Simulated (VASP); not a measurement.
# InSe (P6_3/mmc) in VASP: a series of runs, part 2 of 2

VASP 6.6.1.

### 3 Single point, PBE+D4

This run uses another cell than the first one, of 29.40 Å³/atom.

Contents of INCAR:

```
SYSTEM = InSe
PREC = Accurate
ENCUT = 500
EDIFF = 1E-6
ISMEAR = 0
SIGMA = 0.02
LREAL = .False.
LASPH = .True.
NELM = 120
ALGO = Normal
ISIF = 2
LWAVE = .False.
LCHARG = .True.
GGA = PE
IVDW = 13
LELF = .True.
LVHAR = .True.
NBANDS = 48
GGA_COMPAT = .False.
```

Contents of KPOINTS:

```
Automatic mesh
0
Gamma
  12 12 2
  0 0 0
```

Contents of POSCAR:

```
InSe
1.0
    4.0287050959      0.0000000000      0.0000000000
   -2.0143525479      3.4889609574      0.0000000000
    0.0000000000      0.0000000000     16.7341801605
In Se
4 4
Direct
    0.3333333333      0.6666666667      0.1665860818
    0.6666666667      0.3333333333      0.6665860818
    0.3333333333      0.6666666667      0.3334139182
    0.6666666667      0.3333333333      0.8334139182
    0.3333333333      0.6666666667      0.5895752562
    0.6666666667      0.3333333333      0.0895752562
    0.3333333333      0.6666666667      0.9104247438
    0.6666666667      0.3333333333      0.4104247438
```

Potentials or basis: VASP PAW PBE potentials, release 64 (In_d, Se).

On the command line:

```console
$ cat potpaw_PBE.64/In_d/POTCAR potpaw_PBE.64/Se/POTCAR > POTCAR
$ mpirun -np 1 vasp_std > vasp.out
```

OUTCAR:

```text
SYSTEM = InSe
   PREC = Accurate
   ENCUT = 500
   EDIFF = 1E-6
   ISMEAR = 0
   LREAL = .False.
   LASPH = .True.
   NELM = 120
   ISIF = 2
   GGA = PE
   IVDW = 13

 ion  position               nearest neighbor table
   1  0.333  0.667  0.167-   6 2.66   6 2.66   6 2.66   3 2.79
   2  0.667  0.333  0.667-   5 2.66   5 2.66   5 2.66   4 2.79
   3  0.333  0.667  0.333-   8 2.66   8 2.66   8 2.66   1 2.79
   4  0.667  0.333  0.833-   7 2.66   7 2.66   7 2.66   2 2.79
   5  0.333  0.667  0.590-   2 2.66   2 2.66   2 2.66
   6  0.667  0.333  0.090-   1 2.66   1 2.66   1 2.66
   7  0.333  0.667  0.910-   4 2.66   4 2.66   4 2.66
   8  0.667  0.333  0.410-   3 2.66   3 2.66   3 2.66

  LATTYP: Found a hexagonal cell.
 ALAT       =     4.0287050959
 C/A-ratio  =     4.1537366876

  Lattice vectors:

 A1 = (   4.0287050959,   0.0000000000,   0.0000000000)
 A2 = (  -2.0143525479,   3.4889609574,   0.0000000000)
 A3 = (   0.0000000000,   0.0000000000,  16.7341801605)

Analysis of symmetry for initial positions (statically):
=====================================================================
 Subroutine PRICEL returns:
 Original cell was already a primitive cell.

 Routine SETGRP: Setting up the symmetry group for a
 hexagonal supercell.

 Subroutine GETGRP returns: Found 24 space group operations
 (whereof 12 operations were pure point group operations)
 out of a pool of 24 trial point group operations.

The static configuration has the point symmetry D_3d.
 The point group associated with its full space group is D_6h.

Analysis of symmetry for dynamics (positions and initial velocities):
=====================================================================
 Subroutine PRICEL returns:
 Original cell was already a primitive cell.

 Routine SETGRP: Setting up the symmetry group for a
 hexagonal supercell.

 Subroutine GETGRP returns: Found 24 space group operations
 (whereof 12 operations were pure point group operations)
 out of a pool of 24 trial point group operations.

The dynamic configuration has the point symmetry D_3d.
 The point group associated with its full space group is D_6h.

 Subroutine INISYM returns: Found 24 space group operations
 (whereof 12 operations are pure point group operations),
 and found     1 'primitive' translations

----------------------------------------------------------------------------------------

                                     Primitive cell

  volume of cell :     235.2155

  direct lattice vectors                    reciprocal lattice vectors
     4.028705096  0.000000000  0.000000000     0.248218714  0.143309142  0.000000000
    -2.014352548  3.488960957  0.000000000     0.000000000  0.286618283  0.000000000
     0.000000000  0.000000000 16.734180160     0.000000000  0.000000000  0.059757932

  length of vectors
     4.028705096  4.028705096 16.734180160     0.286618283  0.286618283  0.059757932

  position of ions in fractional coordinates (direct lattice)
     0.333333333  0.666666667  0.166586082
     0.666666667  0.333333333  0.666586082
     0.333333333  0.666666667  0.333413918
     0.666666667  0.333333333  0.833413918
     0.333333333  0.666666667  0.589575256
     0.666666667  0.333333333  0.089575256
     0.333333333  0.666666667  0.910424744
     0.666666667  0.333333333  0.410424744

  ion indices of the primitive-cell ions
   primitive index   ion index
                 1           1
[... 60 lines left out ...]
 [... further k-points ...]
   k-points           NKPTS =     38   k-points in BZ     NKDIM =     38   number of bands    NBANDS=     48
   number of dos      NEDOS =    301   number of ions     NIONS =      8
   total plane-waves  NPLWV = 113400
   dimension x,y,z NGX =    30 NGY =   30 NGZ =  126
   dimension x,y,z NGXF=    60 NGYF=   60 NGZF=  252
   ions per type =               4   4
   NGX,Y,Z   is equivalent  to a cutoff of  12.38, 12.38, 12.52 a.u.
   NGXF,Y,Z  is equivalent  to a cutoff of  24.76, 24.76, 25.03 a.u.
 SYSTEM =  InSe
   PREC   = accura    normal or accurate (medium, high low for compatibility)
   ISTART =      0    job   : 0-new  1-cont  2-samecut
   ICHARG =      2    charge: 1-file 2-atom 10-const
   ISPIN  =      1    spin polarized calculation?
   LNONCOLLINEAR =      F non collinear calculations
   LSORBIT =      F    spin-orbit coupling
   LASPH  =      T    aspherical Exc in radial PAW
   ENCUT  =  500.0 eV  36.75 Ry    6.06 a.u.   7.35  7.35 30.51*2*pi/ulx,y,z
   NELM   =    120;   NELMIN=  2; NELMDL= -5     # of ELM steps
   EDIFF  = 0.1E-05   stopping-criterion for ELM
   LREAL  =      F    real-space projection
   EDIFFG = 0.1E-04   stopping-criterion for IOM
   NSW    =      0    number of steps for IOM
   IBRION =     -1    ionic relax: 0-MD 1-quasi-New 2-CG
   NFREE  =      0    steps in history (QN), initial steepest desc. (CG)
   ISIF   =      2    stress and relaxation
   ISYM   =      2    0-nonsym 1-usesym 2-fastsym
   POTIM  = 0.5000    time-step for ionic-motion
   TEBEG  =    0.0;   TEEND  =   0.0 temperature during run
   PSTRESS=    0.0 pullay stress
   NELECT =      76.0000    total number of electrons
   NUPDOWN=      -1.0000    fix difference up-down
   EMIN   =  10.00;   EMAX   =-10.00  energy-range for DOS
   EFERMI =   0.00;   METHOD = LEGACY
   ISMEAR =     0;   SIGMA  =   0.02  broadening in eV -4-tet -1-fermi 0-gaus
   EFERMI_NEDOS =   21; number of points for ismear=-14 and -15
   IALGO  =     38    algorithm
   IMIX   =      4    mixing-type and parameters
     AMIX     =   0.40;   BMIX     =  1.00
     AMIX_MAG =   1.60;   BMIX_MAG =  1.00
  volume/ion in A,a.u.               =      29.40       198.41
  Fermi-wavevector in a.u.,A,eV,Ry     =   1.123373  2.122867 17.170105  1.261967
  Thomas-Fermi vector in A             =   2.260039
   LORBIT       =      0    0 simple, 1 ext, 2 COOP (PROOUT), +10 PAW based schemes
   GGA     = PE    functional components
   LHFCALC =     F    Hartree Fock is set to
   AEXX    =    0.0000 exact exchange contribution
   IVDW    =    13    specifies the selected vdW correction
   LEPSILON=     F    determine dielectric tensor
   LRPA    =     F    only Hartree local field effects (RPA)
 non-spin polarized calculation
 Gauss-broadening in eV      SIGMA  =   0.02
  energy-cutoff  :      500.00
  volume of cell :      235.22
 maximum number of plane-waves:      6038
 NGX is ok and might be reduce to    30

 number of electron      76.0000009 magnetization

 Free energy of the ion-electron system (eV)
  ---------------------------------------------------
  ext. energy  EPLUGINS =         0.00000000
  ---------------------------------------------------
  free energy    TOTEN  =       -28.31195136 eV

  energy without entropy =      -28.31195136  energy(sigma->0) =      -28.31195136

 E-fermi :   4.1515     XC(G=0):  -8.8912

 val. band max:        4.0455353108   @ k =   0.0000   0.0000   0.0000
 cond. band min:       4.4058394553   @ k =   0.0000   0.0000   0.0000
 fundamental gap:      0.3603041445
 Fermi energy:         4.1514964254

 k-point     1 :       0.0000    0.0000    0.0000
  band No.  band energies     occupation
      1     -10.7457      2.00000
      2     -10.7449      2.00000
      3     -10.5596      2.00000
      4     -10.5596      2.00000
      5     -10.5592      2.00000
      6     -10.5592      2.00000
[... 1213 lines left out ...]
     47       8.5750      0.00000
     48       8.5750      0.00000

 [... further k-points ...]

------------------------ aborting loop because EDIFF is reached ----------------------------------------

  DFT-D4 for vdW energy calculation

  Edisp (eV):   -2.58652

  FORCE on cell =-STRESS in cart. coord.  units (eV):
  Direction    XX          YY          ZZ          XY          YZ          ZX
  --------------------------------------------------------------------------------------
  -------------------------------------------------------------------------------------
  Total       0.06134     0.06134     0.04192     0.00000     0.00000     0.00000
  in kB       0.41785     0.41785     0.28552     0.00000     0.00000     0.00000
  external pressure =        0.37 kB  Pullay stress =        0.00 kB

 VOLUME and BASIS-vectors are now :
 -----------------------------------------------------------------------------
  energy-cutoff  :      500.00
  volume of cell :      235.22
      direct lattice vectors                 reciprocal lattice vectors
     4.028705096  0.000000000  0.000000000     0.248218714  0.143309142  0.000000000
    -2.014352548  3.488960957  0.000000000     0.000000000  0.286618283  0.000000000
     0.000000000  0.000000000 16.734180160     0.000000000  0.000000000  0.059757932

 POSITION                                       TOTAL-FORCE (eV/Angst)
 -----------------------------------------------------------------------------------
     -0.00000      2.32597      2.78768        -0.000000      0.000000      0.009178
      2.01435      1.16299     11.15477         0.000000     -0.000000      0.009178
     -0.00000      2.32597      5.57941         0.000000      0.000000     -0.009178
      2.01435      1.16299     13.94650         0.000000     -0.000000     -0.009178
     -0.00000      2.32597      9.86606        -0.000000     -0.000000     -0.011301
      2.01435      1.16299      1.49897        -0.000000     -0.000000     -0.011301
     -0.00000      2.32597     15.23521         0.000000     -0.000000      0.011301
      2.01435      1.16299      6.86812         0.000000      0.000000      0.011301
 -----------------------------------------------------------------------------------
    total drift:                               -0.000000      0.000000     -0.000000

  FREE ENERGIE OF THE ION-ELECTRON SYSTEM (eV)
  ---------------------------------------------------
  free  energy   TOTEN  =       -30.8984758039 eV

  energy  without entropy=      -30.8984758039  energy(sigma->0) =      -30.89847580
```

It took 5.3 min on 1 thread of Oxide Virtual Turin-like, shared host; peak memory 0.49 GiB.

Results:

```yaml
Free_energy: -30.8985 eV
Pressure: 0.0 GPa
Largest_force: 0.011 eV/Å
Band_gap_on_the_k_mesh: 0.36 eV
Dispersion_energy_per_atom: -0.323 eV
```

Forces on the atoms (eV/Å):
```
In   0.000  0.000  0.009
In   0.000  0.000  0.009
In   0.000  0.000 -0.009
In   0.000  0.000 -0.009
Se   0.000  0.000 -0.011
Se   0.000  0.000 -0.011
Se   0.000  0.000  0.011
Se   0.000  0.000  0.011
```

Caveat: spin-orbit coupling is left out, which moves the levels of the heavy elements.
